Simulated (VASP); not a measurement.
# Mg16O15 (a cell with a defect) in VASP: single point with PBE

Aim: the single point of Mg16O15 (a cell with a defect) with PBE.

All numbers are computed with VASP 6.6.1; they aren't measurements. Logs are shortened: lines on timing, memory, paths and dates and some standing lists are left out, and cuts for length are marked.

## (1) The cell of the first run

The cell holds a defect, 31 atoms: a = 7.369 Å, b = 7.369 Å, c = 7.369 Å, α = 109.47°, β = 109.47°, γ = 109.47°.

## (2) Single point, PBE

File INCAR:

```
PREC = Accurate
ENCUT = 520
EDIFF = 1E-6
ISMEAR = -1
SIGMA = 0.01
LREAL = Auto
LASPH = T
NELM = 120
ALGO = Normal
ISIF = 2
LWAVE = F
LCHARG = F
GGA = PE
NBANDS = 82
GGA_COMPAT = F
```

File KPOINTS:

```
Automatic mesh
0
Gamma
  1 1 1
  0.25 0.25 0.25
```

File POSCAR:

```
Mg16O15
1.0
   -4.2543812300      4.2543812300      4.2543812300
    4.2543812300     -4.2543812300      4.2543812300
    4.2543812300      4.2543812300     -4.2543812300
Mg O
16 15
Direct
    0.0100432937      0.0137150379      0.0134893882
   -0.0032021108      0.2487869429      0.7481169007
    0.0139814692      0.4957370734      0.4955143618
   -0.0032112778      0.7483018864      0.2485800973
    0.2504234911     -0.0037648248      0.7552233395
    0.2504147942      0.2230671039      0.5236946055
    0.2504165571      0.5239282470      0.2228728336
    0.2504233736      0.7554325356     -0.0039478126
    0.5040530888      0.0019335362      0.5022116930
    0.4908021607      0.2541004065      0.2538755795
    0.5040433342      0.5024104293      0.0017389133
    0.4868709192      0.7321801530      0.7319581466
    0.7397778501     -0.0046346340      0.2441669996
    0.7397281367      0.2443659709     -0.0048722714
    0.7610616738      0.5060091900      0.7548036545
    0.7611088017      0.7550496362      0.5058206784
   -0.0061495429     -0.0044449472      0.4992742505
    0.2504246663      0.3823597163      0.3822092831
   -0.0061528337      0.4994915559     -0.0046606072
    0.0049930880      0.7529750690      0.7527443656
    0.2504204354     -0.0105923747      0.2488420625
    0.2504202004      0.2490621885     -0.0108099151
    0.2504205529      0.5026870852      0.7658479163
    0.2504203179      0.7660877866      0.5024787118
    0.4958578900     -0.0015924760     -0.0018231793
    0.5069850075      0.2521233858      0.7558404680
    0.5069887684      0.7560623569      0.2519097237
    0.7505098456     -0.0002855879      0.7509028522
    0.7503430763      0.2510233433      0.4994069373
    0.7503349670      0.4996230674      0.2508106214
    0.7505019714      0.7511065246     -0.0005112377
```

Potentials or basis: VASP PAW PBE potentials, release 64 (Mg, O).

The run is started by

```sh
$ cat potpaw_PBE.64/Mg/POTCAR potpaw_PBE.64/O/POTCAR > POTCAR
$ mpirun -np 1 vasp_std > vasp.out
```

OUTCAR:

```text
PREC = Accurate
   ENCUT = 520
   EDIFF = 1E-6
   ISMEAR = -1
   LREAL = Auto
   LASPH = T
   NELM = 120
   ISIF = 2
   GGA = PE

 ion  position               nearest neighbor table
   1  0.010  0.014  0.013-  22 2.13  21 2.13  28 2.16  31 2.16  20 2.20  18 2.56  10 2.89   5 3.00
                             8 3.00   2 3.01   4 3.01  13 3.02  14 3.02  16 3.06  15 3.06   6 3.09
   2  0.997  0.249  0.748-  23 2.09  22 2.10  29 2.12  28 2.12  17 2.12  19 2.13   7 2.87   6 2.89
                             9 2.96  15 2.97  16 2.97   3 3.01   1 3.01  13 3.03  14 3.03   5 3.05
   3  0.014  0.496  0.496-  23 2.14  24 2.14  30 2.18  29 2.18  20 2.23  18 2.43  12 2.85   4 3.01
                             2 3.01   5 3.01   8 3.01  13 3.02  14 3.02   7 3.08   6 3.08  16 3.08
   4  0.997  0.748  0.249-  24 2.09  21 2.11  30 2.12  31 2.12  19 2.12  17 2.13   6 2.87   7 2.89
                            11 2.96  16 2.97  15 2.97   3 3.01   1 3.01  14 3.03  13 3.03   8 3.05
   5  0.250  0.996  0.755-  24 2.06  20 2.07  25 2.07  22 2.07  26 2.18  17 2.18   6 2.76   8 2.90
                            14 2.94  16 2.94   1 3.00  10 3.00   3 3.01  12 3.01  11 3.05   2 3.05
   6  0.250  0.223  0.524-  18 1.81  17 1.97  26 1.97  21 2.18  23 2.23   5 2.76   4 2.87   9 2.87
                             2 2.89  11 2.89   3 3.08  12 3.08   1 3.09  10 3.09  13 3.09  15 3.09
   7  0.250  0.524  0.223-  18 1.81  19 1.97  27 1.97  22 2.18  24 2.23   8 2.76   2 2.87  11 2.87
                             4 2.89   9 2.89   3 3.08  12 3.08   1 3.09  10 3.09  14 3.09  16 3.09
   8  0.250  0.755  0.996-  23 2.06  20 2.07  25 2.07  21 2.07  27 2.18  19 2.18   7 2.76   5 2.90
                            13 2.94  15 2.94   1 3.00  10 3.00   3 3.01  12 3.01   9 3.05   4 3.05
   9  0.504  0.002  0.502-  24 2.09  21 2.11  28 2.12  29 2.12  27 2.12  26 2.13   6 2.87   7 2.89
[... 16 lines left out ...]
  18  0.250  0.382  0.382-   6 1.81   7 1.81   3 2.43  12 2.43  10 2.56   1 2.56
  19  0.994  0.499  0.995-   7 1.97  15 2.04   4 2.12   2 2.13  14 2.17   8 2.18
  20  0.005  0.753  0.753-   5 2.07   8 2.07  16 2.10  15 2.10   1 2.20   3 2.23
  21  0.250  0.989  0.249-   8 2.07   4 2.11   9 2.11   1 2.13  10 2.13   6 2.18
  22  0.250  0.249  0.989-   5 2.07   2 2.10  11 2.10   1 2.13  10 2.13   7 2.18
  23  0.250  0.503  0.766-   8 2.06  11 2.09   2 2.09   3 2.14  12 2.14   6 2.23
  24  0.250  0.766  0.502-   5 2.06   4 2.09   9 2.09   3 2.14  12 2.14   7 2.23
  25  0.496  0.998  0.998-   5 2.07   8 2.07  14 2.10  13 2.10  10 2.20  12 2.23
  26  0.507  0.252  0.756-   6 1.97  14 2.04  11 2.12   9 2.13  15 2.17   5 2.18
  27  0.507  0.756  0.252-   7 1.97  13 2.04   9 2.12  11 2.13  16 2.17   8 2.18
  28  0.751  1.000  0.751-   9 2.12   2 2.12  14 2.13  16 2.13   1 2.16  12 2.18
  29  0.750  0.251  0.499-   2 2.12   9 2.12  15 2.13  13 2.13  10 2.16   3 2.18
  30  0.750  0.500  0.251-   4 2.12  11 2.12  16 2.13  14 2.13  10 2.16   3 2.18
  31  0.751  0.751  0.999-  11 2.12   4 2.12  13 2.13  15 2.13   1 2.16  12 2.18

  LATTYP: Found a body centered cubic cell.
 ALAT       =     8.5087624600

  Lattice vectors:

 A1 = (  -4.2543812300,   4.2543812300,   4.2543812300)
 A2 = (   4.2543812300,  -4.2543812300,   4.2543812300)
 A3 = (   4.2543812300,   4.2543812300,  -4.2543812300)

Analysis of symmetry for initial positions (statically):
=====================================================================
 Subroutine PRICEL returns:
 Original cell was already a primitive cell.

 Routine SETGRP: Setting up the symmetry group for a
 body centered cubic supercell.

 Subroutine GETGRP returns: Found  1 space group operations
 (whereof  1 operations were pure point group operations)
 out of a pool of 48 trial point group operations.

The static configuration has the point symmetry C_1 .

Analysis of symmetry for dynamics (positions and initial velocities):
=====================================================================
 Subroutine PRICEL returns:
 Original cell was already a primitive cell.

 Routine SETGRP: Setting up the symmetry group for a
 body centered cubic supercell.

 Subroutine GETGRP returns: Found  1 space group operations
 (whereof  1 operations were pure point group operations)
 out of a pool of 48 trial point group operations.

The dynamic configuration has the point symmetry C_1 .

 Subroutine INISYM returns: Found  1 space group operations
 (whereof  1 operations are pure point group operations),
 and found     1 'primitive' translations

----------------------------------------------------------------------------------------

                                     Primitive cell

  volume of cell :     308.0131

  direct lattice vectors                    reciprocal lattice vectors
    -4.254381230  4.254381230  4.254381230     0.000000000  0.117525904  0.117525904
     4.254381230 -4.254381230  4.254381230     0.117525904  0.000000000  0.117525904
     4.254381230  4.254381230 -4.254381230     0.117525904  0.117525904  0.000000000

  length of vectors
     7.368804445  7.368804445  7.368804445     0.166206727  0.166206727  0.166206727

  position of ions in fractional coordinates (direct lattice)
     0.010043294  0.013715038  0.013489388
     0.996797889  0.248786943  0.748116901
     0.013981469  0.495737073  0.495514362
     0.996788722  0.748301886  0.248580097
     0.250423491  0.996235175  0.755223339
     0.250414794  0.223067104  0.523694605
[... 23 lines left out ...]
     0.750334967  0.499623067  0.250810621
     0.750501971  0.751106525  0.999488762

  ion indices of the primitive-cell ions
   primitive index   ion index
                 1           1
                 2           2
                 3           3
                 4           4
                 5           5
                 6           6
[... 23 lines left out ...]
                30          30
                31          31

----------------------------------------------------------------------------------------

 KPOINTS: Automatic mesh

Automatic generation of k-mesh.
 Grid dimensions read from file:
 generate k-points for:    1    1    1

 Generating k-lattice:

  Cartesian coordinates                     Fractional coordinates (reciprocal lattice)
     0.000000000  0.117525904  0.117525904     1.000000000  0.000000000  0.000000000
     0.117525904  0.000000000  0.117525904     0.000000000  1.000000000  0.000000000
     0.117525904  0.117525904  0.000000000     0.000000000  0.000000000  1.000000000

  Length of vectors
     0.166206727  0.166206727  0.166206727

  Shift w.r.t. Gamma in fractional coordinates (k-lattice)
     0.250000000  0.250000000  0.250000000

 Subroutine IBZKPT returns following result:
 ===========================================

 Found      1 irreducible k-points:

 Following reciprocal coordinates:
            Coordinates               Weight
  0.250000  0.250000  0.250000      2.000000
   k-points           NKPTS =      1   k-points in BZ     NKDIM =      1   number of bands    NBANDS=     82
   number of dos      NEDOS =    301   number of ions     NIONS =     31
   total plane-waves  NPLWV = 175616
   dimension x,y,z NGX =    56 NGY =   56 NGZ =   56
   dimension x,y,z NGXF=   112 NGYF=  112 NGZF=  112
   ions per type =              16  15
   NGX,Y,Z   is equivalent  to a cutoff of  12.63, 12.63, 12.63 a.u.
   NGXF,Y,Z  is equivalent  to a cutoff of  25.27, 25.27, 25.27 a.u.
 SYSTEM =  unknown system
   PREC   = accura    normal or accurate (medium, high low for compatibility)
   ISTART =      0    job   : 0-new  1-cont  2-samecut
   ICHARG =      2    charge: 1-file 2-atom 10-const
   ISPIN  =      1    spin polarized calculation?
   LNONCOLLINEAR =      F non collinear calculations
   LSORBIT =      F    spin-orbit coupling
   LASPH  =      T    aspherical Exc in radial PAW
   ENCUT  =  520.0 eV  38.22 Ry    6.18 a.u.  13.70 13.70 13.70*2*pi/ulx,y,z
   NELM   =    120;   NELMIN=  2; NELMDL= -5     # of ELM steps
   EDIFF  = 0.1E-05   stopping-criterion for ELM
   LREAL  =      T    real-space projection
   EDIFFG = 0.1E-04   stopping-criterion for IOM
   NSW    =      0    number of steps for IOM
   IBRION =     -1    ionic relax: 0-MD 1-quasi-New 2-CG
   NFREE  =      0    steps in history (QN), initial steepest desc. (CG)
   ISIF   =      2    stress and relaxation
   ISYM   =      2    0-nonsym 1-usesym 2-fastsym
   POTIM  = 0.5000    time-step for ionic-motion
   TEBEG  =    0.0;   TEEND  =   0.0 temperature during run
   PSTRESS=    0.0 pullay stress
   NELECT =     122.0000    total number of electrons
   NUPDOWN=      -1.0000    fix difference up-down
   EMIN   =  10.00;   EMAX   =-10.00  energy-range for DOS
   EFERMI =   0.00;   METHOD = LEGACY
   ISMEAR =    -1;   SIGMA  =   0.01  broadening in eV -4-tet -1-fermi 0-gaus
   EFERMI_NEDOS =   21; number of points for ismear=-14 and -15
   IALGO  =     38    algorithm
   IMIX   =      4    mixing-type and parameters
     AMIX     =   0.40;   BMIX     =  1.00
     AMIX_MAG =   1.60;   BMIX_MAG =  1.00
  volume/ion in A,a.u.               =       9.94        67.05
  Fermi-wavevector in a.u.,A,eV,Ry     =   1.202278  2.271977 19.666858  1.445473
  Thomas-Fermi vector in A             =   2.338064
   LORBIT       =      0    0 simple, 1 ext, 2 COOP (PROOUT), +10 PAW based schemes
   GGA     = PE    functional components
   LHFCALC =     F    Hartree Fock is set to
   AEXX    =    0.0000 exact exchange contribution
   IVDW    =     0    specifies the selected vdW correction
   LEPSILON=     F    determine dielectric tensor
   LRPA    =     F    only Hartree local field effects (RPA)
 non-spin polarized calculation
  energy-cutoff  :      520.00
  volume of cell :      308.01
 maximum number of plane-waves:      8280
 NGX is ok and might be reduce to    54
   NGX = 27   NGY = 27   NGZ = 27

 number of electron     122.0000014 magnetization

 Free energy of the ion-electron system (eV)
  ---------------------------------------------------
  ext. energy  EPLUGINS =         0.00000000
  ---------------------------------------------------
  free energy    TOTEN  =      -174.47190399 eV

  energy without entropy =     -174.47190399  energy(sigma->0) =     -174.47190399

 E-fermi :   6.4543     XC(G=0): -10.8217

 val. band max:        6.2005946036   @ k =   0.2500   0.2500   0.2500
 cond. band min:       7.1757596032   @ k =   0.2500   0.2500   0.2500
 fundamental gap:      0.9751649996
 Fermi energy:         6.4543063100

 k-point     1 :       0.2500    0.2500    0.2500
  band No.  band energies     occupation
      1     -13.9777      2.00000
      2     -13.8720      2.00000
      3     -13.8335      2.00000
      4     -13.5451      2.00000
      5     -13.3337      2.00000
      6     -13.1990      2.00000
[... 65 lines left out ...]
     72      12.1365      0.00000
     73      12.1912      0.00000
 [bands above 73 left out]

------------------------ aborting loop because EDIFF is reached ----------------------------------------

  FORCE on cell =-STRESS in cart. coord.  units (eV):
  Direction    XX          YY          ZZ          XY          YZ          ZX
  --------------------------------------------------------------------------------------
  -------------------------------------------------------------------------------------
  Total        4.6858733     11.3126015     11.3089802     -0.0008524     -5.4969278     -0.0019827
  in kB       24.3742873     58.8442276     58.8253909     -0.0044339    -28.5931110     -0.0103134
  external PRESSURE =      47.3479686 kB  Pullay stress =       0.0000000 kB

 VOLUME and BASIS-vectors are now :
 -----------------------------------------------------------------------------
  energy-cutoff  :      520.00
  volume of cell :      308.01
      direct lattice vectors                 reciprocal lattice vectors
    -4.254381230  4.254381230  4.254381230     0.000000000  0.117525904  0.117525904
     4.254381230 -4.254381230  4.254381230     0.117525904  0.000000000  0.117525904
     4.254381230  4.254381230 -4.254381230     0.117525904  0.117525904  0.000000000

 POSITION                                       TOTAL-FORCE (eV/Angst)
 -----------------------------------------------------------------------------------
      0.07301      0.04177      0.04369        -0.012581      0.003192      0.001236
      0.00045      6.36510      2.11642         0.000396      0.003253      0.000955
      4.15768      0.05854      0.06043         0.023948      0.002394      0.000038
      0.00040      2.11471      6.36673         0.000777     -0.001807      0.005680
      6.38598      0.04004      2.09075        -0.003520      0.004284     -0.004914
      2.11165      2.34434     -0.21362         0.006464      0.019250     -0.018888
[... 23 lines left out ...]
      0.00042      2.13367      4.25075        -0.001245     -0.000373      0.005683
      4.25478      4.24963      2.13621        -0.001252     -0.000716     -0.005642
 -----------------------------------------------------------------------------------
    total drift:                               -0.005471     -0.007040     -0.005383

  FREE ENERGIE OF THE ION-ELECTRON SYSTEM (eV)
  ---------------------------------------------------
  free  energy   TOTEN  =      -174.4719039934 eV

  energy  without entropy=     -174.4719039934  energy(sigma->0) =     -174.47190399
```

It took 2.4 min on 1 thread of Intel Xeon 8481C, shared host; peak memory 0.4 GiB.

What came out:

| Quantity | Value |
| --- | --- |
| Free energy | -174.4719 eV |
| Pressure | 4.7 GPa |
| Largest force | 0.028 eV/Å |
| Band gap on the k mesh | 0.98 eV |

Forces in eV/Å, atoms in the order of the input:
```
Mg  -0.013  0.003  0.001
Mg   0.000  0.003  0.001
Mg   0.024  0.002  0.000
Mg   0.001 -0.002  0.006
Mg  -0.004  0.004 -0.005
Mg   0.006  0.019 -0.019
Mg   0.006 -0.009  0.010
Mg  -0.005 -0.007  0.007
Mg   0.001 -0.006  0.002
Mg  -0.013  0.000 -0.002
Mg   0.000 -0.001 -0.003
Mg   0.024  0.000 -0.002
Mg   0.000 -0.005 -0.012
Mg  -0.001 -0.010 -0.004
Mg   0.000  0.013  0.005
Mg  -0.001  0.004  0.011
O   -0.001  0.005  0.000
O   -0.013 -0.011  0.012
O   -0.001  0.001  0.004
O    0.003  0.003  0.001
O    0.007  0.008 -0.009
O    0.008 -0.009  0.008
O   -0.011 -0.006  0.006
O   -0.014  0.008 -0.007
O    0.004 -0.001 -0.003
O   -0.002 -0.001 -0.005
O   -0.002 -0.005 -0.001
O   -0.002 -0.007 -0.002
O   -0.001  0.005  0.000
O   -0.001  0.000  0.006
O   -0.001 -0.001 -0.006
```

Caveat: the k points lie up to 1.04 Å⁻¹ apart, too coarse for converged energies, forces and pressures.
